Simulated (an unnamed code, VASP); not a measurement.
# Two plane-wave programs on SiO2

```
Si O
1.0
    -2.46218    2.46401    3.64127
     2.46463   -2.46403    3.64291
     2.46154    2.46341   -3.64129
Si O
2 4
Direct
  0.00001 0.99999 0.99998
  0.74997 0.25000 0.50002
  0.97391 0.62502 0.84892
  0.37499 0.22387 0.34948
  0.77553 0.12499 0.15051
  0.87559 0.02614 0.65109
```

Change from the starting cell: cell sheared at random, sigma 0.01, atoms nudged by 0.01 Å; relaxed back.

Alike in both runs: functional LDA; k mesh 6 × 6 × 6; occupations gaussian, width 0.05 eV; no spin polarisation.

The unnamed code relaxed the structure, and its values are those at the end. VASP's run is a single point on that final structure, the one shown.

|  | VASP | unnamed code |
| --- | --- | --- |
| version | VASP 6.6.1 | unnamed code |
| potentials or method | VASP PAW LDA potentials, release 64 (Si, O) | scalar-relativistic, plane waves, PAW |
| plane-wave cutoff (eV) | 600 | 420 |
| valence electrons in the cell | 32 | 32 |

VASP gave:

| Quantity | Value |
| --- | --- |
| gap on the k mesh at the Fermi level (eV) | 5.76 |
| least direct gap on the mesh (eV) | 5.76 |
| pressure (GPa) | 0.3 |
| rms of the force components (eV/Å) | 0.010 |

Task: Which values does the unnamed code return?

Result: gap on the k mesh at the Fermi level (eV): 5.76; least direct gap on the mesh (eV): 5.76; pressure (GPa): 0.0; rms of the force components (eV/Å): 0.001.

LDA's correlation is that of Perdew and Zunger in VASP and of Perdew and Wang (1992) in the unnamed code.

Run times:

|  | unnamed code | VASP |
| --- | --- | --- |
| wall time | 196 s | not given |
| run on | 1 thread | 1 core |
| processor | Intel Xeon Platinum 8259CL (Skylake/Cascade Lake) | virtual AMD Turin |
| launch command | `dft run input.yaml --threads 1 --pin off --max-ram 2560MiB --backend cpu --events-out ev --progress --plain --runs-dir out` | `mpirun -np 1 vasp_std > vasp.out` |

Each time is that of a single run on a host shared with other jobs, which can slow it. The unnamed code's time covers its whole relaxation, of 7 steps. The unnamed code was a development build. These times show the scale of the cost.
